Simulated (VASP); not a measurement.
# NbWS4 (P-6m2) in VASP: a series of runs

NbWS4 is run at these levels: PBE; tasks: relaxation of cell and atoms, single point.

Program: VASP 6.6.1. These are calculated values, not measurements. Logs are shortened: lines on timing, memory, paths and dates and some standing lists are left out, and cuts for length are marked.

### 1 The cell of the first run

Symmetry: P-6m2, No. 187, hexagonal system. Conventional cell: a = 3.250 Å, b = 3.250 Å, c = 13.300 Å, α = 90.00°, β = 90.00°, γ = 120.00°. Nb (site symmetry -6m2) has 6 S at 2.45 Å and 6 Nb at 3.25 Å within 3.3 Å. Within 3.3 Å of W (site symmetry -6m2) lie 6 S at 2.45 Å and 6 W at 3.25 Å. S (site symmetry 3m) has 3 Nb at 2.45 Å and 7 S at 3.14 to 3.25 Å within 3.3 Å. Within 3.3 Å of S (site symmetry 3m) lie 3 W at 2.45 Å and 7 S at 3.14 to 3.25 Å.

### 2 Relaxation of cell and atoms, PBE

INCAR reads:

```
ALGO = Normal
EDIFF = 1E-7
EDIFFG = -0.08
ENCUT = 500
GGA = PE
GGA_COMPAT = False
IBRION = 2
ISIF = 3
ISMEAR = 0
LASPH = True
LCHARG = False
LREAL = False
LWAVE = False
NELM = 120
NELMIN = 4
NSW = 36
PREC = Accurate
SIGMA = 0.15
```

KPOINTS reads:

```
k-points
0
Gamma
  4 4 1
```

POSCAR reads:

```
NbWS4
1.0
    3.2500000000      0.0000000000      0.0000000000
   -1.6250000000      2.8145825600      0.0000000000
    0.0000000000      0.0000000000     13.3000000000
Nb W S
1 1 4
Direct
    0.3333333300      0.6666666700      0.0000000000
    0.6666666700      0.3333333300      0.5000000000
    0.6666666700      0.3333333300      0.1180000000
    0.6666666700      0.3333333300      0.8820000000
    0.3333333300      0.6666666700      0.3820000000
    0.3333333300      0.6666666700      0.6180000000
```

Potentials or basis: VASP PAW PBE potentials, release 64 (Nb_sv, W_sv, S).

Run with:

```console
$ cat potpaw_PBE.64/Nb_sv/POTCAR potpaw_PBE.64/W_sv/POTCAR potpaw_PBE.64/S/POTCAR > POTCAR
$ mpirun -np 1 vasp_std > vasp.out
```

OUTCAR:

```text
EDIFF = 1E-7
   EDIFFG = -0.08
   ENCUT = 500
   GGA = PE
   IBRION = 2
   ISIF = 3
   ISMEAR = 0
   LASPH = True
   LREAL = False
   NELM = 120
   NELMIN = 4
   NSW = 36
   PREC = Accurate

 ion  position               nearest neighbor table
   1  0.333  0.667  0.000-   3 2.45   4 2.45   3 2.45   4 2.45   3 2.45   4 2.45
   2  0.667  0.333  0.500-   5 2.45   6 2.45   5 2.45   6 2.45   5 2.45   6 2.45
   3  0.667  0.333  0.118-   1 2.45   1 2.45   1 2.45
   4  0.667  0.333  0.882-   1 2.45   1 2.45   1 2.45
   5  0.333  0.667  0.382-   2 2.45   2 2.45   2 2.45
   6  0.333  0.667  0.618-   2 2.45   2 2.45   2 2.45

  LATTYP: Found a hexagonal cell.
 ALAT       =     3.2500000000
 C/A-ratio  =     4.0923076923

  Lattice vectors:

 A1 = (   3.2500000000,   0.0000000000,   0.0000000000)
 A2 = (  -1.6250000000,   2.8145825600,   0.0000000000)
 A3 = (   0.0000000000,   0.0000000000,  13.3000000000)

Analysis of symmetry for initial positions (statically):
=====================================================================
 Subroutine PRICEL returns:
 Original cell was already a primitive cell.

 Routine SETGRP: Setting up the symmetry group for a
 hexagonal supercell.

 Subroutine GETGRP returns: Found 12 space group operations
 (whereof 12 operations were pure point group operations)
 out of a pool of 24 trial point group operations.

The static configuration has the point symmetry D_3h.

Analysis of symmetry for dynamics (positions and initial velocities):
=====================================================================
 Subroutine PRICEL returns:
 Original cell was already a primitive cell.

 Routine SETGRP: Setting up the symmetry group for a
 hexagonal supercell.

 Subroutine GETGRP returns: Found 12 space group operations
 (whereof 12 operations were pure point group operations)
 out of a pool of 24 trial point group operations.

The dynamic configuration has the point symmetry D_3h.

 Subroutine INISYM returns: Found 12 space group operations
 (whereof 12 operations are pure point group operations),
 and found     1 'primitive' translations

----------------------------------------------------------------------------------------

                                     Primitive cell

  volume of cell :     121.6603

  direct lattice vectors                    reciprocal lattice vectors
     3.250000000  0.000000000  0.000000000     0.307692308  0.177646237  0.000000000
    -1.625000000  2.814582560  0.000000000     0.000000000  0.355292474  0.000000000
     0.000000000  0.000000000 13.300000000     0.000000000  0.000000000  0.075187970

  length of vectors
     3.250000000  3.249999998 13.300000000     0.355292473  0.355292474  0.075187970

  position of ions in fractional coordinates (direct lattice)
     0.333333330  0.666666670  0.000000000
     0.666666670  0.333333330  0.500000000
     0.666666670  0.333333330  0.118000000
     0.666666670  0.333333330  0.882000000
     0.333333330  0.666666670  0.382000000
     0.333333330  0.666666670  0.618000000

  ion indices of the primitive-cell ions
   primitive index   ion index
                 1           1
                 2           2
                 3           3
                 4           4
                 5           5
                 6           6

----------------------------------------------------------------------------------------

 KPOINTS: k-points

Automatic generation of k-mesh.
 Grid dimensions read from file:
 generate k-points for:    4    4    1

 Generating k-lattice:

  Cartesian coordinates                     Fractional coordinates (reciprocal lattice)
     0.076923077  0.044411559  0.000000000     0.250000000  0.000000000  0.000000000
     0.000000000  0.088823118  0.000000000     0.000000000  0.250000000  0.000000000
     0.000000000  0.000000000  0.075187970     0.000000000  0.000000000  1.000000000

  Length of vectors
     0.088823118  0.088823118  0.075187970

  Shift w.r.t. Gamma in fractional coordinates (k-lattice)
     0.000000000  0.000000000  0.000000000

[... 39 lines left out ...]
   PSTRESS=    0.0 pullay stress
   NELECT =      51.0000    total number of electrons
   NUPDOWN=      -1.0000    fix difference up-down
   EMIN   =  10.00;   EMAX   =-10.00  energy-range for DOS
   EFERMI =   0.00;   METHOD = LEGACY
   ISMEAR =     0;   SIGMA  =   0.15  broadening in eV -4-tet -1-fermi 0-gaus
   EFERMI_NEDOS =   21; number of points for ismear=-14 and -15
   IALGO  =     38    algorithm
   IMIX   =      4    mixing-type and parameters
     AMIX     =   0.40;   BMIX     =  1.00
     AMIX_MAG =   1.60;   BMIX_MAG =  1.00
  volume/ion in A,a.u.               =      20.28       136.83
  Fermi-wavevector in a.u.,A,eV,Ry     =   1.225223  2.315336 20.424685  1.501172
  Thomas-Fermi vector in A             =   2.360269
   LORBIT       =      0    0 simple, 1 ext, 2 COOP (PROOUT), +10 PAW based schemes
   GGA     = PE    functional components
   LHFCALC =     F    Hartree Fock is set to
   AEXX    =    0.0000 exact exchange contribution
   IVDW    =     0    specifies the selected vdW correction
   LEPSILON=     F    determine dielectric tensor
   LRPA    =     F    only Hartree local field effects (RPA)
 conjugate gradient relaxation of ions
 non-spin polarized calculation
 Gauss-broadening in eV      SIGMA  =   0.15
  energy-cutoff  :      500.00
  volume of cell :      121.66
 maximum number of plane-waves:      3102
 NGX is ok and might be reduce to    24
   NGX = 11   NGY = 11   NGZ = 49

--------------------------------------- Ionic step        1  -------------------------------------------

 number of electron      51.0000004 magnetization

 Free energy of the ion-electron system (eV)
  ---------------------------------------------------
  ext. energy  EPLUGINS =         0.00000000
  ---------------------------------------------------
  free energy    TOTEN  =       -45.17596149 eV

  energy without entropy =      -45.11246425  energy(sigma->0) =      -45.14421287

------------------------ aborting loop because EDIFF is reached ----------------------------------------

  FORCE on cell =-STRESS in cart. coord.  units (eV):
  Direction    XX          YY          ZZ          XY          YZ          ZX
  --------------------------------------------------------------------------------------
  -------------------------------------------------------------------------------------
  Total        0.7113825      0.7113825      0.6713210     -0.0000000      0.0000000      0.0000000
  in kB        9.3683855      9.3683855      8.8408050     -0.0000000      0.0000000      0.0000000
  external PRESSURE =       9.1925253 kB  Pullay stress =       0.0000000 kB
[... 25 lines left out ...]
  energy  without entropy=      -45.1124642492  energy(sigma->0) =      -45.14421287

--------------------------------------- Ionic step        2  -------------------------------------------

 number of electron      51.0000001 magnetization

 E-fermi :   5.3915     XC(G=0):  -9.9924

 val. band max:        5.3196125972   @ k =   0.2500   0.0000   0.0000
 cond. band min:       5.4980535313   @ k =   0.2500   0.2500   0.0000
 fundamental gap:      0.1784409341
 Fermi energy:         5.3915485556

 k-point     1 :       0.0000    0.0000    0.0000
  band No.  band energies     occupation
      1     -68.9762      2.00000
      2     -49.4475      2.00000
      3     -33.1489      2.00000
      4     -33.0709      2.00000
      5     -33.0709      2.00000
      6     -25.5194      2.00000
[... 238 lines left out ...]
  energy  without entropy=      -45.1498847611  energy(sigma->0) =      -45.17591515

--------------------------------------- Ionic step        5  -------------------------------------------

 number of electron      51.0000004 magnetization

 Free energy of the ion-electron system (eV)
  ---------------------------------------------------
  ext. energy  EPLUGINS =         0.00000000
  ---------------------------------------------------
  free energy    TOTEN  =       -45.20893192 eV

  energy without entropy =      -45.15500012  energy(sigma->0) =      -45.18196602

 E-fermi :   5.4873     XC(G=0): -10.0257

 val. band max:        5.4135561776   @ k =   0.2500   0.0000   0.0000
 cond. band min:       5.5955572232   @ k =   0.2500   0.2500   0.0000
 fundamental gap:      0.1820010456
 Fermi energy:         5.4873310540

 k-point     1 :       0.0000    0.0000    0.0000
  band No.  band energies     occupation
      1     -68.8770      2.00000
      2     -49.3252      2.00000
      3     -33.0609      2.00000
      4     -32.9803      2.00000
      5     -32.9803      2.00000
      6     -25.4048      2.00000
[... 154 lines left out ...]
  FREE ENERGIE OF THE ION-ELECTRON SYSTEM (eV)
  ---------------------------------------------------
  free  energy   TOTEN  =       -45.2089319236 eV

  energy  without entropy=      -45.1550001187  energy(sigma->0) =      -45.18196602

 reached required accuracy - stopping structural energy minimisation
```

Run time: 98 s. Hardware: 1 thread of Intel Xeon 8481C, shared host; peak memory 0.24 GiB.

Results:

```
Free energy                           : -45.2089 eV
Relaxed volume                        : 20.45 Å³/atom
Relaxed cell                          : a = 3.260 Å, b = 3.260 Å, c = 13.335 Å, α = 90.00°, β = 90.00°, γ = 120.00°
Space group after relaxing (to 0.1 Å) : P-6m2 (No. 187)
Energy gained by relaxing             : 5.5 meV/atom
Ionic steps                           : 5
Pressure after relaxing               : 0.0 GPa
Largest force after relaxing          : 0.012 eV/Å
Band gap on the k mesh                : zero (an odd number of electrons rules out a gap without spin polarisation)
```

Forces on the atoms (eV/Å):
```
Nb   0.000  0.000  0.000
W    0.000  0.000  0.000
S    0.000  0.000 -0.012
S    0.000  0.000  0.012
S    0.000  0.000  0.008
S    0.000  0.000 -0.008
```

Stress tensor (GPa, compression positive):
```
-0.15  0.00  0.00
 0.00 -0.15  0.00
 0.00  0.00  0.35
```

The path:
| step | energy change (eV) | largest force (eV/Å) | pressure (GPa) | volume (Å³) |
| --- | --- | --- | --- | --- |
| 1 | 0.0000 | 0.5597 | 0.92 | 121.66 |
| 2 | -0.0259 | 0.3112 | -1.35 | 123.72 |
| 3 | -0.0266 | 0.3333 | -1.04 | 123.42 |
| 4 | -0.0260 | 0.3474 | 1.16 | 121.96 |
| 5 | -0.0330 | 0.0123 | 0.01 | 122.70 |

Final structure:
```xyz
6
Lattice="3.2596 0.0000 0.0000 -1.6298 2.8229 0.0000 0.0000 0.0000 13.3351" Properties=species:S:1:pos:R:3 pbc="T T T"
Nb    0.0000    1.8819    0.0000
W     1.6298    0.9410    6.6675
S     1.6298    0.9410    1.6015
S     1.6298    0.9410   11.7335
S     0.0000    1.8819    5.1253
S     0.0000    1.8819    8.2097
```

Levels at points of the mesh, in eV from the Fermi level:
```tsv
k point	band 21	band 22	band 23	band 24	band 25	band 26	band 27	band 28	band 29	band 30
(0.00, 0.00, 0.00)	-2.03	-1.05	-0.97	-0.97	-0.10	0.89	2.48	2.48	2.72	2.72
(0.50, 0.00, 0.00)	-2.13	-1.71	-1.63	-1.08	-0.79	-0.14	2.30	2.75	3.29	3.70
```

Caveat: the k points lie up to 0.56 Å⁻¹ apart in the final cell, too coarse for converged energies and pressures of a metal; spin-orbit coupling is left out, which moves the levels of the heavy elements; this functional lacks dispersion, which binds layers or chains, so the pressure and a relaxed spacing across them are unreliable; an odd number of electrons without spin polarisation forces a metal; a magnetic or distorted state may lie lower.

### 3 Single point, PBE

This run uses another cell than the first one, of 16.73 Å³/atom.

INCAR reads:

```
SYSTEM = NbWS4
PREC     = Accurate       ! precision mode
ENCUT    = 500            ! plane-wave cutoff, eV
EDIFF    = 1E-6           ! SCF threshold, eV
ISMEAR   = 0              ! smearing method
SIGMA    = 0.15           ! smearing width, eV
LREAL    = .False.        ! projectors in reciprocal space
LASPH    = .True.         ! aspherical terms in the spheres
NELM     = 120            ! most SCF steps
ALGO     = Normal         ! electronic algorithm
ISIF     = 2              ! what is computed and relaxed
LWAVE    = .False.        ! write WAVECAR
LCHARG   = .False.        ! write CHGCAR
GGA      = PE             ! functional
NBANDS   = 34             ! bands
GGA_COMPAT= .False.
```

KPOINTS reads:

```
regular mesh
0
Gamma
  3 3 3
  0 0 0
```

POSCAR reads:

```
NbWS4
1.0
    5.2984893264      0.0000000000      0.0000000000
   -2.6492446632      4.5886263583      0.0000000000
    0.0000000000      0.0000000000      4.1286154868
Nb W S
1 1 4
Direct
    0.6666666667      0.3333333333      0.0000000000
    0.0000000000      0.0000000000      0.0000000000
    0.3333333333      0.6666666667      0.0000000000
    0.6877402314      0.8438701157      0.5000000000
    0.1561298843      0.8438701157      0.5000000000
    0.1561298843      0.3122597686      0.5000000000
```

Potentials or basis: VASP PAW PBE potentials, release 64 (Nb_sv, W_sv, S).

Run with:

```console
$ cat potpaw_PBE.64/Nb_sv/POTCAR potpaw_PBE.64/W_sv/POTCAR potpaw_PBE.64/S/POTCAR > POTCAR
$ mpirun -np 1 vasp_std > vasp.out
```

Wall time 31 s (1 thread of Intel Xeon (Emerald Rapids), shared host); peak memory 0.21 GiB.

It converged, with:

```
Free energy            : -34.3549 eV
Pressure               : -0.1 GPa
Largest force          : 0.015 eV/Å
Band gap on the k mesh : zero (an odd number of electrons rules out a gap without spin polarisation)
```

Forces in eV/Å, atoms in the order of the input:
```
Nb   0.000  0.000  0.000
W    0.000  0.000  0.000
S    0.000  0.000  0.000
S    0.013  0.008  0.000
S   -0.013  0.008  0.000
S    0.000 -0.015  0.000
```

Stress tensor (GPa, compression positive):
```
-0.07  0.00  0.00
 0.00 -0.07  0.00
 0.00  0.00 -0.18
```

Levels at points of the mesh, in eV from the Fermi level:
```
           k point  band 23  band 24  band 25  band 26  band 27  band 28
(0.00, 0.00, 0.00)    -0.82    -0.37    -0.37    -0.22    -0.22     0.90
```

Caveat: the k points lie up to 0.51 Å⁻¹ apart, too coarse for converged energies and pressures of a metal; spin-orbit coupling is left out, which moves the levels of the heavy elements; an odd number of electrons without spin polarisation forces a metal; a magnetic or distorted state may lie lower.

### 4 Single point, PBE

This run uses another cell than the first one, of 21.16 Å³/atom.

Edit INCAR of step 3 so:

```diff
@@ -12,4 +12,6 @@
 LWAVE    = .False.        ! write WAVECAR
-LCHARG   = .False.        ! write CHGCAR
+LCHARG   = .True.         ! write CHGCAR
 GGA      = PE             ! functional
+LELF     = .True.         ! ELF
+LVHAR    = .True.       
 NBANDS   = 34             ! bands
```

KPOINTS reads:

```
Automatic mesh
0
Gamma
  3 3 2
  0 0 0
```

POSCAR reads:

```
NbWS4
1.0
    4.4507058170      0.0000000028      0.0000000000
   -2.2253529110      3.8544243009      0.0000000000
    0.0000000000      0.0000000000      7.4019307083
Nb W S
1 1 4
Direct
    0.0000000000      0.0000000000      0.5000000000
    0.6666666667      0.3333333333      0.5000000000
    0.3333333333      0.6666666667      0.1954504441
    0.3333333333      0.6666666667      0.8045495559
    0.3333333333      0.6666666667      0.5000000000
    0.0000000000      0.0000000000      0.0000000000
```

Run with:

```console
$ cat potpaw_PBE.64/Nb_sv/POTCAR potpaw_PBE.64/W_sv/POTCAR potpaw_PBE.64/S/POTCAR > POTCAR
$ mpirun -np 1 vasp_std > vasp.out
```

It took 44 s on 1 thread of Intel Xeon (Emerald Rapids), shared host; peak memory 0.23 GiB.

The run converged. Its results:

| Property | Result |
| --- | --- |
| Free energy | -32.2253 eV |
| Pressure | -0.1 GPa |
| Largest force | 0.105 eV/Å |
| Band gap on the k mesh | zero (an odd number of electrons rules out a gap without spin polarisation) |

Forces in eV/Å, atoms in the order of the input:
```
Nb   0.000  0.000  0.000
W    0.000  0.000  0.000
S    0.000  0.000  0.105
S    0.000  0.000 -0.105
S    0.000  0.000  0.000
S    0.000  0.000  0.000
```

Stress tensor (GPa, compression positive):
```
-0.19  0.00  0.00
 0.00 -0.19  0.00
 0.00  0.00  0.04
```

Levels at points of the mesh, in eV from the Fermi level:
| k point | band 23 | band 24 | band 25 | band 26 | band 27 | band 28 | band 29 | band 30 |
| --- | --- | --- | --- | --- | --- | --- | --- | --- |
| (0.00, 0.00, 0.00) | -1.34 | -1.18 | -0.24 | -0.24 | 0.06 | 0.06 | 0.17 | 2.02 |
| (0.00, 0.00, 0.50) | -1.19 | -0.50 | -0.50 | -0.44 | -0.03 | -0.03 | 1.31 | 1.67 |

Caveat: the k points lie up to 0.54 Å⁻¹ apart, too coarse for converged energies and pressures of a metal; spin-orbit coupling is left out, which moves the levels of the heavy elements; an odd number of electrons without spin polarisation forces a metal; a magnetic or distorted state may lie lower.

### 5 Single point, PBE

This run uses another cell than the first one, of 21.07 Å³/atom.

INCAR reads:

```
SYSTEM = NbWS4
ALGO = Normal
EDIFF = 1E-6
ENCUT = 500
GGA = PE
GGA_COMPAT = .False.
ISIF = 2
ISMEAR = 0
LASPH = .True.
LCHARG = .False.
LREAL = .False.
LWAVE = .False.
NBANDS = 34
NELM = 120
PREC = Accurate
SIGMA = 0.15
```

KPOINTS reads:

```
k-points
0
Gamma
  4 4 1
  0 0 0
```

POSCAR reads:

```
NbWS4
1.0
    3.2611428485      0.0000000000      0.0000000000
   -1.6305714243      2.8242325522      0.0000000000
    0.0000000000      0.0000000000     13.7264728842
Nb W S
1 1 4
Direct
    0.0000000000      0.0000000000      0.0000000000
    0.0000000000      0.0000000000      0.5000000000
    0.3333333333      0.6666666667      0.8833287050
    0.3333333333      0.6666666667      0.1166712950
    0.6666666667      0.3333333333      0.6124383577
    0.6666666667      0.3333333333      0.3875616423
```

Run with:

```console
$ cat potpaw_PBE.64/Nb_sv/POTCAR potpaw_PBE.64/W_sv/POTCAR potpaw_PBE.64/S/POTCAR > POTCAR
$ mpirun -np 1 vasp_std > vasp.out
```

It took 27 s on 1 thread of Intel Xeon 8481C, shared host; peak memory 0.23 GiB.

The run converged. Its results:

| Property | Result |
| --- | --- |
| Free energy | -45.2123 eV |
| Pressure | -0.2 GPa |
| Largest force | 0.027 eV/Å |
| Band gap on the k mesh | zero (an odd number of electrons rules out a gap without spin polarisation) |

Forces on the atoms (eV/Å):
```
Nb   0.000  0.000  0.000
W    0.000  0.000  0.000
S    0.000  0.000  0.022
S    0.000  0.000 -0.022
S    0.000  0.000 -0.027
S    0.000  0.000  0.027
```

Stress tensor (GPa, compression positive):
```
-0.27  0.00  0.00
 0.00 -0.27  0.00
 0.00  0.00  0.01
```

Levels at points of the mesh, in eV from the Fermi level:
```
           k point  band 22  band 23  band 24  band 25  band 26  band 27  band 28  band 29
(0.00, 0.00, 0.00)    -1.20    -0.98    -0.98    -0.11     0.84     2.46     2.46     2.69
(0.50, 0.00, 0.00)    -1.73    -1.54    -1.10    -0.79    -0.13     2.27     2.73     3.28
```

Caveat: the k points lie up to 0.56 Å⁻¹ apart, too coarse for converged energies and pressures of a metal; spin-orbit coupling is left out, which moves the levels of the heavy elements; this functional lacks dispersion, which binds layers or chains, so the pressure and a relaxed spacing across them are unreliable; an odd number of electrons without spin polarisation forces a metal; a magnetic or distorted state may lie lower.

### 6 Summary

```csv
task,cell,k mesh,gap on the mesh (eV),pressure (GPa),largest force (eV/Å)
relaxation of cell and atoms,"relaxed from a = 3.250, b = 3.250, c = 13.300 Å, angles 90.0, 90.0, 120.0°, 6 atoms, atomic positions A",4 × 4 × 1,none,0.0,0.01
single point,"a = 5.298, b = 5.298, c = 4.129 Å, angles 90.0, 90.0, 120.0°, 6 atoms, atomic positions B",3 × 3 × 3,none,-0.1,0.02
single point,"a = 4.451, b = 4.451, c = 7.402 Å, angles 90.0, 90.0, 120.0°, 6 atoms, atomic positions C",3 × 3 × 2,none,-0.1,0.11
single point,"a = 3.261, b = 3.261, c = 13.726 Å, angles 90.0, 90.0, 120.0°, 6 atoms, atomic positions D",4 × 4 × 1,none,-0.2,0.03
```

Alike in all rows: level PBE; potentials or basis VASP PAW PBE potentials, release 64 (Nb_sv, W_sv, S); no spin polarisation; cutoff (eV) 500; smearing gaussian 0.15 eV.

Caveats: all runs use coarse meshes; spin-orbit coupling is left out, which moves the levels of the heavy elements; an odd number of electrons without spin polarisation forces a metal; a magnetic or distorted state may lie lower; this functional lacks dispersion, which binds layers or chains, so the pressure and a relaxed spacing across them are unreliable (at least some runs).

Absolute energies hang on the potentials; compare differences alone.

The gap in the log of VASP goes by the Fermi energy; the results here count the filled bands.